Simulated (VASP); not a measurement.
# AlCo in VASP: relaxation of the atoms with PBE

Aim: the relaxation of the atoms of AlCo with PBE.

All numbers are computed with VASP 6.6.1; they aren't measurements. Logs are shortened: lines on timing, memory, paths and dates and some standing lists are left out, and cuts for length are marked.

### 1 The cell of the first run

The cell holds a slab with vacuum, 4 atoms: a = 2.853 Å, b = 4.034 Å, c = 18.017 Å, α = 90.00°, β = 90.00°, γ = 90.00°.

### 2 Relaxation of the atoms, PBE

Contents of INCAR:

```
ALGO = Normal ; DIPOL = 0.5 0.5 0.500
EDIFF = 1E-7 ; EDIFFG = -0.01
ENCUT = 520 ; GGA = PE
IBRION = 2 ; IDIPOL = 3
ISIF = 2 ; ISMEAR = -1
LASPH = T ; LCHARG = F
LDIPOL = T ; LREAL = F
LWAVE = F ; NELM = 100
NSW = 32 ; PREC = Accurate
SIGMA = 0.1
```

Contents of KPOINTS:

```
k-points
0
Gamma
  13 9 1
```

Contents of POSCAR:

```
AlCo
1.0
    2.8528193275      0.0000000000      0.0000000000
    0.0000000000      4.0344957840      0.0000000000
    0.0000000000      0.0000000000     18.0172000000
Co Al
2 2
Direct
    0.7500000000      0.0000000000      0.4501234526
    0.7500000000      0.5000000000      0.5498765404
    0.2500000000      0.5000000000      0.4373913154
    0.2500000000      0.0000000000      0.5626086916
```

Potentials or basis: VASP PAW PBE potentials, release 64 (Co, Al).

Run with:

```bash
> cat potpaw_PBE.64/Co/POTCAR potpaw_PBE.64/Al/POTCAR > POTCAR
> mpirun -np 1 vasp_std > vasp.out
```

OUTCAR:

```text
EDIFF = 1E-7
   EDIFFG = -0.01
   ENCUT = 520
   GGA = PE
   IBRION = 2
   ISIF = 2
   ISMEAR = -1
   LASPH = T
   LREAL = F
   NELM = 100
   NSW = 32
   PREC = Accurate

 ion  position               nearest neighbor table
   1  0.750  0.000  0.450-   4 2.48   4 2.48   3 2.48   3 2.48   3 2.48   3 2.48   2 2.70   2 2.70

   2  0.750  0.500  0.550-   3 2.48   3 2.48   4 2.48   4 2.48   4 2.48   4 2.48   1 2.70   1 2.70

   3  0.250  0.500  0.437-   2 2.48   2 2.48   1 2.48   1 2.48   1 2.48   1 2.48   4 3.03   4 3.03

   4  0.250  0.000  0.563-   1 2.48   1 2.48   2 2.48   2 2.48   2 2.48   2 2.48   3 3.03   3 3.03

  LATTYP: Found a simple orthorhombic cell.
 ALAT       =     2.8528193275
 B/A-ratio  =     1.4142135624
 C/A-ratio  =     6.3155769545

  Lattice vectors:

 A1 = (   2.8528193275,   0.0000000000,   0.0000000000)
 A2 = (   0.0000000000,   4.0344957840,   0.0000000000)
 A3 = (   0.0000000000,   0.0000000000,  18.0172000000)

Analysis of symmetry for initial positions (statically):
=====================================================================
 Subroutine PRICEL returns:
 Original cell was already a primitive cell.

 Routine SETGRP: Setting up the symmetry group for a
 simple orthorhombic supercell.

 Subroutine GETGRP returns: Found  8 space group operations
 (whereof  2 operations were pure point group operations)
 out of a pool of  8 trial point group operations.

The static configuration has the point symmetry C_1h.
 The point group associated with its full space group is D_2h.

Analysis of symmetry for dynamics (positions and initial velocities):
=====================================================================
 Subroutine PRICEL returns:
 Original cell was already a primitive cell.

 Routine SETGRP: Setting up the symmetry group for a
 simple orthorhombic supercell.

 Subroutine GETGRP returns: Found  8 space group operations
 (whereof  2 operations were pure point group operations)
 out of a pool of  8 trial point group operations.

The dynamic configuration has the point symmetry C_1h.
 The point group associated with its full space group is D_2h.

 Subroutine INISYM returns: Found  8 space group operations
 (whereof  2 operations are pure point group operations),
 and found     1 'primitive' translations

----------------------------------------------------------------------------------------

                                     Primitive cell

  volume of cell :     207.3723

  direct lattice vectors                    reciprocal lattice vectors
     2.852819327  0.000000000  0.000000000     0.350530435  0.000000000  0.000000000
     0.000000000  4.034495784  0.000000000     0.000000000  0.247862448  0.000000000
     0.000000000  0.000000000 18.017200000     0.000000000  0.000000000  0.055502520

  length of vectors
     2.852819327  4.034495784 18.017200000     0.350530435  0.247862448  0.055502520

  position of ions in fractional coordinates (direct lattice)
     0.750000000  0.000000000  0.450123453
     0.750000000  0.500000000  0.549876540
     0.250000000  0.500000000  0.437391315
     0.250000000  0.000000000  0.562608692

  ion indices of the primitive-cell ions
   primitive index   ion index
                 1           1
                 2           2
                 3           3
                 4           4

----------------------------------------------------------------------------------------

 KPOINTS: k-points

Automatic generation of k-mesh.
 Grid dimensions read from file:
 generate k-points for:   13    9    1

 Generating k-lattice:

  Cartesian coordinates                     Fractional coordinates (reciprocal lattice)
[... 75 lines left out ...]
   ISMEAR =    -1;   SIGMA  =   0.10  broadening in eV -4-tet -1-fermi 0-gaus
   EFERMI_NEDOS =   21; number of points for ismear=-14 and -15
   IALGO  =     38    algorithm
   IMIX   =      4    mixing-type and parameters
     AMIX     =   0.40;   BMIX     =  1.00
     AMIX_MAG =   1.60;   BMIX_MAG =  1.00
  volume/ion in A,a.u.               =      51.84       349.85
  Fermi-wavevector in a.u.,A,eV,Ry     =   0.797802  1.507627  8.659939  0.636488
  Thomas-Fermi vector in A             =   1.904589
   LORBIT       =      0    0 simple, 1 ext, 2 COOP (PROOUT), +10 PAW based schemes
   GGA     = PE    functional components
   LHFCALC =     F    Hartree Fock is set to
   AEXX    =    0.0000 exact exchange contribution
   IVDW    =     0    specifies the selected vdW correction
   LEPSILON=     F    determine dielectric tensor
   LRPA    =     F    only Hartree local field effects (RPA)
 conjugate gradient relaxation of ions
 non-spin polarized calculation
  energy-cutoff  :      520.00
  volume of cell :      207.37
 maximum number of plane-waves:      5613
 NGX is ok and might be reduce to    24
   NGX = 11   NGY = 15   NGZ = 67

 dipolmoment           0.000000      0.000000     -0.000000 electrons x Angstroem

--------------------------------------- Ionic step        1  -------------------------------------------

 number of electron      24.0000003 magnetization

 Free energy of the ion-electron system (eV)
  ---------------------------------------------------
  ext. energy  EPLUGINS =         0.00000000
  ---------------------------------------------------
  free energy    TOTEN  =       -20.81922930 eV

  energy without entropy =      -20.63115870  energy(sigma->0) =      -20.72519400

------------------------ aborting loop because EDIFF is reached ----------------------------------------

  FORCE on cell =-STRESS in cart. coord.  units (eV):
  Direction    XX          YY          ZZ          XY          YZ          ZX
  --------------------------------------------------------------------------------------
  -------------------------------------------------------------------------------------
  Total       -4.8408802     -3.2649580     -0.0203028      0.0000000      0.0000000      0.0000000
  in kB      -37.4010748    -25.2253583     -0.1568610      0.0000000      0.0000000      0.0000000
  external PRESSURE =     -20.9277647 kB  Pullay stress =       0.0000000 kB

 VOLUME and BASIS-vectors are now :
 -----------------------------------------------------------------------------
  energy-cutoff  :      520.00
  volume of cell :      207.37
      direct lattice vectors                 reciprocal lattice vectors
     2.852819327  0.000000000  0.000000000     0.350530435  0.000000000  0.000000000
     0.000000000  4.034495784  0.000000000     0.000000000  0.247862448  0.000000000
     0.000000000  0.000000000 18.017200000     0.000000000  0.000000000  0.055502520

 POSITION                                       TOTAL-FORCE (eV/Angst)
 -----------------------------------------------------------------------------------
      2.13961      0.00000      8.10996         0.000000      0.000000     -0.003805
      2.13961      2.01725      9.90724         0.000000     -0.000000      0.003805
      0.71320      2.01725      7.88057         0.000000     -0.000000      0.010903
      0.71320      0.00000     10.13663         0.000000     -0.000000     -0.010903
 -----------------------------------------------------------------------------------
    total drift:                                0.000000     -0.000000      0.000024

  FREE ENERGIE OF THE ION-ELECTRON SYSTEM (eV)
  ---------------------------------------------------
  free  energy   TOTEN  =       -20.8192292987 eV

  energy  without entropy=      -20.6311587048  energy(sigma->0) =      -20.72519400

--------------------------------------- Ionic step        2  -------------------------------------------

 number of electron      24.0000003 magnetization

 dipolmoment           0.000000      0.000000      0.000000 electrons x Angstroem

 Free energy of the ion-electron system (eV)
  ---------------------------------------------------
  ext. energy  EPLUGINS =         0.00000000
  ---------------------------------------------------
  free energy    TOTEN  =       -20.81924155 eV

  energy without entropy =      -20.63127952  energy(sigma->0) =      -20.72526054

 E-fermi :  -1.2691     XC(G=0):  -3.9027

 val. band max:       -1.2802364729   @ k =   0.1538   0.0000   0.0000
 cond. band min:      -1.2625393937   @ k =   0.3846   0.2222   0.0000
 fundamental gap:      0.0176970792
 Fermi energy:        -1.2690858401

 k-point     1 :       0.0000    0.0000    0.0000
  band No.  band energies     occupation
      1     -10.2685      2.00000
      2      -7.1445      2.00000
      3      -3.6900      2.00000
      4      -3.4320      2.00000
      5      -3.3764      2.00000
      6      -2.4109      1.99998
[... 433 lines left out ...]
      3      -5.1588      2.00000
      4      -3.6569      2.00000
      5      -2.8733      2.00000
      6      -2.7952      2.00000
[... 8 lines left out ...]
     15       0.3732      0.00000
     16       2.7027      0.00000

 [... further k-points ...]

------------------------ aborting loop because EDIFF is reached ----------------------------------------

 vacuum level on the upper side and lower side of the slab       (xc-potential included)        -0.015        -0.015

  FORCE on cell =-STRESS in cart. coord.  units (eV):
  Direction    XX          YY          ZZ          XY          YZ          ZX
  --------------------------------------------------------------------------------------
  -------------------------------------------------------------------------------------
  Total       -4.8350554     -3.2600790     -0.0154789      0.0000000      0.0000000      0.0000000
  in kB      -37.3560723    -25.1876629     -0.1195912      0.0000000      0.0000000      0.0000000
  external PRESSURE =     -20.8877754 kB  Pullay stress =       0.0000000 kB

 VOLUME and BASIS-vectors are now :
 -----------------------------------------------------------------------------
  energy-cutoff  :      520.00
  volume of cell :      207.37
      direct lattice vectors                 reciprocal lattice vectors
     2.852819327  0.000000000  0.000000000     0.350530435  0.000000000  0.000000000
     0.000000000  4.034495784  0.000000000     0.000000000  0.247862448  0.000000000
     0.000000000  0.000000000 18.017200000     0.000000000  0.000000000  0.055502520

 POSITION                                       TOTAL-FORCE (eV/Angst)
 -----------------------------------------------------------------------------------
      2.13961      0.00000      8.10978         0.000000     -0.000000     -0.004783
      2.13961      2.01725      9.90742         0.000000      0.000000      0.004783
      0.71320      2.01725      7.88109         0.000000      0.000000      0.009185
      0.71320      4.03450     10.13611         0.000000      0.000000     -0.009185
 -----------------------------------------------------------------------------------
    total drift:                                0.000000      0.000000      0.000024

  FREE ENERGIE OF THE ION-ELECTRON SYSTEM (eV)
  ---------------------------------------------------
  free  energy   TOTEN  =       -20.8192415501 eV

  energy  without entropy=      -20.6312795210  energy(sigma->0) =      -20.72526054

 reached required accuracy - stopping structural energy minimisation

 vacuum level on the upper side and lower side of the slab         3.433         3.433
```

It took 5.5 min on 1 thread of Oxide Virtual Turin-like, shared host; peak memory 0.35 GiB.

Results:

```yaml
Free_energy: -20.8192 eV
Energy_gained_by_relaxing: 0.0 meV/atom
Ionic_steps: 2
Largest_force_after_relaxing: 0.009 eV/Å
Band_gap_on_the_k_mesh: zero (bands 12 and 13 overlap by 0.72 eV)
```

Forces in eV/Å, atoms in the order of the input:
```
Co   0.000  0.000 -0.005
Co   0.000  0.000  0.005
Al   0.000  0.000  0.009
Al   0.000  0.000 -0.009
```

Final structure:
```xyz
4
Lattice="2.8528 0.0000 0.0000 0.0000 4.0345 0.0000 0.0000 0.0000 18.0172" Properties=species:S:1:pos:R:3 pbc="T T T"
Co    2.1396    0.0000    8.1098
Co    2.1396    2.0172    9.9074
Al    0.7132    2.0172    7.8811
Al    0.7132    4.0345   10.1361
```

Caveat: the run has no spin polarisation. Spin polarisation is off, so any magnetic state and its effect on volume and gap are missing.
